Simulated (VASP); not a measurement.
# Ta2PbO3 (P6/mmm) in VASP: notebook

Ta2PbO3 is run at these levels: PBE; tasks: single point.

All numbers are computed with VASP 6.6.1; they aren't measurements. Logs are shortened: lines on timing, memory, paths and dates and some standing lists are left out, and cuts for length are marked.

## Step 1: The cell of the first run

Symmetry: P6/mmm, No. 191, hexagonal system. The conventional cell has a = 6.651 Å, b = 6.651 Å, c = 2.957 Å, α = 90.00°, β = 90.00°, γ = 120.00°. Within 2.5 Å of Ta (site symmetry -6m2) lie 3 O at 1.92 Å. Within 3.9 Å of Pb (site symmetry 6/mmm) lie 2 Pb at 2.96 Å and 6 O at 3.33 Å and 6 Ta at 3.84 Å. Within 2.5 Å of O (site symmetry mmm) lie 2 Ta at 1.92 Å.

The cell was generated, and may not be a known phase.

## Step 2: Single point, PBE

Input file INCAR:

```
ALGO     = Normal         # electronic algorithm
EDIFF    = 1E-6           # SCF threshold, eV
ENCUT    = 700            # plane-wave cutoff, eV
GGA      = PE             # functional
GGA_COMPAT= False        
ISIF     = 2              # what is computed and relaxed
ISMEAR   = 0              # smearing method
LASPH    = True           # aspherical terms in the spheres
LCHARG   = False          # write CHGCAR
LREAL    = False          # projectors in reciprocal space
LWAVE    = False          # write WAVECAR
NBANDS   = 38             # bands
NELM     = 120            # most SCF steps
PREC     = Accurate       # precision mode
SIGMA    = 0.1            # smearing width, eV
```

Input file KPOINTS:

```
k-points
0
Gamma
  6 6 10
```

Input file POSCAR:

```
Ta2PbO3
1.0
    6.6506425111      0.0000000000      0.0000000000
   -3.3253212555      5.7596253661      0.0000000000
    0.0000000000      0.0000000000      2.9571469401
Ta Pb O
2 1 3
Direct
    0.3333333333      0.6666666667      0.0000000000
    0.6666666667      0.3333333333      0.0000000000
    0.0000000000      0.0000000000      0.0000000000
    0.5000000000      0.0000000000      0.0000000000
    0.0000000000      0.5000000000      0.0000000000
    0.5000000000      0.5000000000      0.0000000000
```

Potentials or basis: VASP PAW PBE potentials, release 64 (Ta_sv_GW, Pb_d, O).

Command:

```console
> cat potpaw_PBE.64/Ta_sv_GW/POTCAR potpaw_PBE.64/Pb_d/POTCAR potpaw_PBE.64/O/POTCAR > POTCAR
> mpirun -np 1 vasp_std > vasp.out
```

OUTCAR:

```text
EDIFF = 1E-6
   ENCUT = 700
   GGA = PE
   ISIF = 2
   ISMEAR = 0
   LASPH = True
   LREAL = False
   NELM = 120
   PREC = Accurate

 ion  position               nearest neighbor table
   1  0.333  0.667  0.000-   4 1.92   5 1.92   6 1.92
   2  0.667  0.333  0.000-   4 1.92   5 1.92   6 1.92
   3  0.000  0.000  0.000-
   4  0.500  0.000  0.000-   1 1.92   2 1.92
   5  0.000  0.500  0.000-   1 1.92   2 1.92
   6  0.500  0.500  0.000-   1 1.92   2 1.92

  LATTYP: Found a hexagonal cell.
 ALAT       =     6.6506425111
 C/A-ratio  =     0.4446407900

  Lattice vectors:

 A1 = (   6.6506425111,   0.0000000000,   0.0000000000)
 A2 = (  -3.3253212555,   5.7596253661,   0.0000000000)
 A3 = (   0.0000000000,   0.0000000000,   2.9571469401)

Analysis of symmetry for initial positions (statically):
=====================================================================
 Subroutine PRICEL returns:
 Original cell was already a primitive cell.

 Routine SETGRP: Setting up the symmetry group for a
 hexagonal supercell.

 Subroutine GETGRP returns: Found 24 space group operations
 (whereof 24 operations were pure point group operations)
 out of a pool of 24 trial point group operations.

The static configuration has the point symmetry D_6h.

Analysis of symmetry for dynamics (positions and initial velocities):
=====================================================================
 Subroutine PRICEL returns:
 Original cell was already a primitive cell.

 Routine SETGRP: Setting up the symmetry group for a
 hexagonal supercell.

 Subroutine GETGRP returns: Found 24 space group operations
 (whereof 24 operations were pure point group operations)
 out of a pool of 24 trial point group operations.

The dynamic configuration has the point symmetry D_6h.

 Subroutine INISYM returns: Found 24 space group operations
 (whereof 24 operations are pure point group operations),
 and found     1 'primitive' translations

----------------------------------------------------------------------------------------

                                     Primitive cell

  volume of cell :     113.2741

  direct lattice vectors                    reciprocal lattice vectors
     6.650642511  0.000000000  0.000000000     0.150361412  0.086811202  0.000000000
    -3.325321256  5.759625366  0.000000000     0.000000000  0.173622404  0.000000000
     0.000000000  0.000000000  2.957146940     0.000000000  0.000000000  0.338163784

  length of vectors
     6.650642511  6.650642511  2.957146940     0.173622404  0.173622404  0.338163784

  position of ions in fractional coordinates (direct lattice)
     0.333333333  0.666666667  0.000000000
     0.666666667  0.333333333  0.000000000
     0.000000000  0.000000000  0.000000000
     0.500000000  0.000000000  0.000000000
     0.000000000  0.500000000  0.000000000
     0.500000000  0.500000000  0.000000000

  ion indices of the primitive-cell ions
   primitive index   ion index
                 1           1
                 2           2
                 3           3
                 4           4
                 5           5
                 6           6

----------------------------------------------------------------------------------------

 KPOINTS: k-points

Automatic generation of k-mesh.
 Grid dimensions read from file:
 generate k-points for:    6    6   10

 Generating k-lattice:

  Cartesian coordinates                     Fractional coordinates (reciprocal lattice)
     0.025060235  0.014468534  0.000000000     0.166666667  0.000000000  0.000000000
     0.000000000  0.028937067  0.000000000     0.000000000  0.166666667  0.000000000
     0.000000000  0.000000000  0.033816378     0.000000000  0.000000000  0.100000000

  Length of vectors
     0.028937067  0.028937067  0.033816378

  Shift w.r.t. Gamma in fractional coordinates (k-lattice)
     0.000000000  0.000000000  0.000000000

 Subroutine IBZKPT returns following result:
 ===========================================

 Found     42 irreducible k-points:

 Following reciprocal coordinates:
            Coordinates               Weight
  0.000000  0.000000  0.000000      1.000000
  0.166667  0.000000  0.000000      6.000000
  0.333333  0.000000  0.000000      6.000000
  0.500000  0.000000  0.000000      3.000000
  0.166667  0.166667  0.000000      6.000000
  0.333333  0.166667  0.000000     12.000000
[... 16 lines left out ...]
  0.166667  0.000000  0.300000     12.000000
  0.333333  0.000000  0.300000     12.000000
 [... further k-points ...]
   k-points           NKPTS =     42   k-points in BZ     NKDIM =     42   number of bands    NBANDS=     38
   number of dos      NEDOS =    301   number of ions     NIONS =      6
   total plane-waves  NPLWV = 100800
   dimension x,y,z NGX =    60 NGY =   60 NGZ =   28
   dimension x,y,z NGXF=   120 NGYF=  120 NGZF=   56
   ions per type =               2   1   3
   NGX,Y,Z   is equivalent  to a cutoff of  15.00, 15.00, 15.74 a.u.
   NGXF,Y,Z  is equivalent  to a cutoff of  30.00, 30.00, 31.48 a.u.
 SYSTEM =  unknown system
   PREC   = accura    normal or accurate (medium, high low for compatibility)
   ISTART =      0    job   : 0-new  1-cont  2-samecut
   ICHARG =      2    charge: 1-file 2-atom 10-const
   ISPIN  =      1    spin polarized calculation?
   LNONCOLLINEAR =      F non collinear calculations
   LSORBIT =      F    spin-orbit coupling
   LASPH  =      T    aspherical Exc in radial PAW
   ENCUT  =  700.0 eV  51.45 Ry    7.17 a.u.  14.35 14.35  6.38*2*pi/ulx,y,z
   NELM   =    120;   NELMIN=  2; NELMDL= -5     # of ELM steps
   EDIFF  = 0.1E-05   stopping-criterion for ELM
   LREAL  =      F    real-space projection
   EDIFFG = 0.1E-04   stopping-criterion for IOM
   NSW    =      0    number of steps for IOM
   IBRION =     -1    ionic relax: 0-MD 1-quasi-New 2-CG
   NFREE  =      0    steps in history (QN), initial steepest desc. (CG)
   ISIF   =      2    stress and relaxation
   ISYM   =      2    0-nonsym 1-usesym 2-fastsym
   POTIM  = 0.5000    time-step for ionic-motion
   TEBEG  =    0.0;   TEEND  =   0.0 temperature during run
   PSTRESS=    0.0 pullay stress
   NELECT =      58.0000    total number of electrons
   NUPDOWN=      -1.0000    fix difference up-down
   EMIN   =  10.00;   EMAX   =-10.00  energy-range for DOS
   EFERMI =   0.00;   METHOD = LEGACY
   ISMEAR =     0;   SIGMA  =   0.10  broadening in eV -4-tet -1-fermi 0-gaus
   EFERMI_NEDOS =   21; number of points for ismear=-14 and -15
   IALGO  =     38    algorithm
   IMIX   =      4    mixing-type and parameters
     AMIX     =   0.40;   BMIX     =  1.00
     AMIX_MAG =   1.60;   BMIX_MAG =  1.00
  volume/ion in A,a.u.               =      18.88       127.40
  Fermi-wavevector in a.u.,A,eV,Ry     =   1.309706  2.474986 23.338489  1.715331
  Thomas-Fermi vector in A             =   2.440287
   LORBIT       =      0    0 simple, 1 ext, 2 COOP (PROOUT), +10 PAW based schemes
   GGA     = PE    functional components
   LHFCALC =     F    Hartree Fock is set to
   AEXX    =    0.0000 exact exchange contribution
   IVDW    =     0    specifies the selected vdW correction
   LEPSILON=     F    determine dielectric tensor
   LRPA    =     F    only Hartree local field effects (RPA)
 non-spin polarized calculation
 Gauss-broadening in eV      SIGMA  =   0.10
  energy-cutoff  :      700.00
  volume of cell :      113.27
 maximum number of plane-waves:      4787
 NGX is ok and might be reduce to    60

 number of electron      58.0000002 magnetization

 Free energy of the ion-electron system (eV)
  ---------------------------------------------------
  ext. energy  EPLUGINS =         0.00000000
  ---------------------------------------------------
  free energy    TOTEN  =       -55.76003632 eV

  energy without entropy =      -55.74319770  energy(sigma->0) =      -55.75161701

 E-fermi :   6.0486     XC(G=0): -10.1866

 val. band max:        6.0245223540   @ k =   0.3333   0.0000   0.2000
 cond. band min:       6.0550884578   @ k =   0.3333   0.1667   0.3000
 fundamental gap:      0.0305661038
 Fermi energy:         6.0486441246

 k-point     1 :       0.0000    0.0000    0.0000
  band No.  band energies     occupation
      1     -63.0577      2.00000
      2     -63.0557      2.00000
      3     -29.9025      2.00000
      4     -29.9025      2.00000
      5     -29.7757      2.00000
      6     -29.7757      2.00000
[... 30 lines left out ...]
     37      10.1720      0.00000
     38      11.7622      0.00000

 k-point     2 :       0.1667    0.0000    0.0000
  band No.  band energies     occupation
      1     -63.0575      2.00000
      2     -63.0559      2.00000
      3     -29.9033      2.00000
      4     -29.8955      2.00000
      5     -29.7830      2.00000
      6     -29.7749      2.00000
[... 30 lines left out ...]
     37      10.1606      0.00000
     38      11.1452      0.00000

 k-point     3 :       0.3333    0.0000    0.0000
  band No.  band energies     occupation
      1     -63.0573      2.00000
      2     -63.0562      2.00000
      3     -29.9049      2.00000
      4     -29.8776      2.00000
      5     -29.8015      2.00000
      6     -29.7733      2.00000
[... 30 lines left out ...]
     37      10.2579      0.00000
     38      10.4944      0.00000

 k-point     4 :       0.5000    0.0000    0.0000
  band No.  band energies     occupation
      1     -63.0570      2.00000
      2     -63.0564      2.00000
      3     -29.9056      2.00000
      4     -29.8640      2.00000
      5     -29.8153      2.00000
      6     -29.7725      2.00000
[... 30 lines left out ...]
     37       9.9546      0.00000
     38      10.1257      0.00000
[... 703 lines left out ...]
      4     -29.8623      2.00000
      5     -29.7393      2.00000
      6     -29.7393      2.00000
[... 30 lines left out ...]
     37       8.6055      0.00000
     38      10.5136      0.00000

 k-point    23 :       0.1667    0.0000    0.3000
  band No.  band energies     occupation
      1     -63.0374      2.00000
      2     -63.0357      2.00000
      3     -29.8631      2.00000
      4     -29.8555      2.00000
      5     -29.7464      2.00000
      6     -29.7385      2.00000
[... 30 lines left out ...]
     37       8.6133      0.00000
     38      10.9655      0.00000

 k-point    24 :       0.3333    0.0000    0.3000
  band No.  band energies     occupation
      1     -63.0371      2.00000
      2     -63.0360      2.00000
      3     -29.8646      2.00000
      4     -29.8381      2.00000
      5     -29.7643      2.00000
      6     -29.7369      2.00000
[... 30 lines left out ...]
     37       8.9744      0.00000
     38      10.9596      0.00000

 [... further k-points ...]
[... 5 lines left out ...]
  --------------------------------------------------------------------------------------
  -------------------------------------------------------------------------------------
  Total        0.0840742      0.0840742     -0.1920626      0.0000000     -0.0000000      0.0000000
  in kB        1.1891664      1.1891664     -2.7165803      0.0000000     -0.0000000      0.0000000
  external PRESSURE =      -0.1127492 kB  Pullay stress =       0.0000000 kB

 VOLUME and BASIS-vectors are now :
 -----------------------------------------------------------------------------
  energy-cutoff  :      700.00
  volume of cell :      113.27
      direct lattice vectors                 reciprocal lattice vectors
     6.650642511  0.000000000  0.000000000     0.150361412  0.086811202  0.000000000
    -3.325321256  5.759625366  0.000000000     0.000000000  0.173622404  0.000000000
     0.000000000  0.000000000  2.957146940     0.000000000  0.000000000  0.338163784

 POSITION                                       TOTAL-FORCE (eV/Angst)
 -----------------------------------------------------------------------------------
     -0.00000      3.83975      0.00000         0.000000     -0.000000      0.000000
      3.32532      1.91988      0.00000        -0.000000      0.000000     -0.000000
      0.00000      0.00000      0.00000         0.000000      0.000000     -0.000000
      3.32532      0.00000      0.00000         0.000000      0.000000     -0.000000
     -1.66266      2.87981      0.00000         0.000000      0.000000     -0.000000
      1.66266      2.87981      0.00000         0.000000      0.000000     -0.000000
 -----------------------------------------------------------------------------------
    total drift:                                0.000000      0.000000     -0.000000

  FREE ENERGIE OF THE ION-ELECTRON SYSTEM (eV)
  ---------------------------------------------------
  free  energy   TOTEN  =       -55.7600363198 eV

  energy  without entropy=      -55.7431976953  energy(sigma->0) =      -55.75161701
```

Wall time 5.2 min (1 thread of Intel Xeon 6975P-C (Granite Rapids), shared host); peak memory 0.48 GiB.

Results:

```yaml
Free_energy: -55.7600 eV
Pressure: 0.0 GPa
Band_gap_on_the_k_mesh: zero (bands 29 and 30 overlap by 1.14 eV)
```

Stress tensor (GPa, compression positive):
```
 0.12  0.00  0.00
 0.00  0.12  0.00
 0.00  0.00 -0.27
```

Levels at points of the mesh, in eV from the Fermi level:
```csv
k point,band 25,band 26,band 27,band 28,band 29,band 30,band 31,band 32,band 33,band 34
"(0.00, 0.00, 0.00)",-4.37,-3.58,-3.56,-3.18,0.13,0.13,0.65,0.65,2.25,2.25
"(0.50, 0.00, 0.00)",-4.14,-3.88,-3.59,-3.32,-1.06,-0.37,1.73,2.28,2.91,3.04
"(0.00, 0.00, 0.50)",-4.75,-4.27,-2.46,-1.21,-1.21,1.75,1.75,1.79,1.79,2.97
"(0.50, 0.00, 0.50)",-4.56,-4.41,-2.63,-1.02,-0.18,0.49,1.47,1.77,2.31,2.77
```

Caveat: spin-orbit coupling is left out, which moves the levels of the heavy elements.

## Step 3: Single point, PBE

This run uses another cell than the first one, of 19.31 Å³/atom.

Input file INCAR:

```
SYSTEM = Ta2PbO3
PREC = Accurate
ENCUT = 600
EDIFF = 1E-6
ISMEAR = 0
SIGMA = 0.2
LREAL = .FALSE.
LASPH = .TRUE.
NELM = 120
ALGO = Normal
ISIF = 2
LWAVE = .FALSE.
LCHARG = .TRUE.
GGA = PE
LELF = .TRUE.
LVHAR = .TRUE.
NBANDS = 36
GGA_COMPAT = .FALSE.
```

Input file KPOINTS:

```
Automatic mesh
0
G
  4 4 4
  0 0 0
```

Input file POSCAR:

```
Ta2PbO3
1.0
    6.6085457963      0.0000000000      0.0000000000
   -3.3042728981      5.7231685416      0.0000000000
    0.0000000000      0.0000000000      3.0640201972
Ta Pb O
2 1 3
Direct
    0.3333333333      0.6666666667      0.5000000000
    0.6666666667      0.3333333333      0.5000000000
    0.0000000000      0.0000000000      0.0000000000
    0.5000000000      0.0000000000      0.5000000000
    0.0000000000      0.5000000000      0.5000000000
    0.5000000000      0.5000000000      0.5000000000
```

Potentials or basis: VASP PAW PBE potentials, release 64 (Ta_pv, Pb_d, O).

Command:

```console
> cat potpaw_PBE.64/Ta_pv/POTCAR potpaw_PBE.64/Pb_d/POTCAR potpaw_PBE.64/O/POTCAR > POTCAR
> mpirun -np 1 vasp_std > vasp.out
```

Run time: 78 s. Hardware: 1 thread of Intel Xeon (Emerald Rapids), shared host; peak memory 0.28 GiB.

It converged, with:

```
Free energy            : -50.9470 eV
Pressure               : 0.0 GPa
Band gap on the k mesh : zero (bands 27 and 28 overlap by 0.82 eV)
```

Stress tensor (GPa, compression positive):
```
 0.25  0.00  0.00
 0.00  0.25  0.00
 0.00  0.00 -0.49
```

Levels at points of the mesh, in eV from the Fermi level:
```csv
k point,band 24,band 25,band 26,band 27,band 28,band 29,band 30,band 31
"(0.00, 0.00, 0.00)",-3.82,-3.28,-2.85,-0.04,-0.04,0.65,0.65,1.89
"(0.50, 0.00, 0.00)",-4.14,-3.42,-3.02,-0.92,-0.51,1.81,1.94,2.62
"(0.00, 0.00, 0.50)",-4.30,-2.89,-1.28,-1.28,1.62,1.62,1.99,1.99
"(0.50, 0.00, 0.50)",-4.46,-2.41,-0.83,-0.03,0.61,0.86,1.74,2.68
```

Caveat: the k points lie up to 0.51 Å⁻¹ apart, too coarse for converged energies and pressures of a metal; spin-orbit coupling is left out, which moves the levels of the heavy elements.

The gap in the log of VASP goes by the Fermi energy; the results here count the filled bands.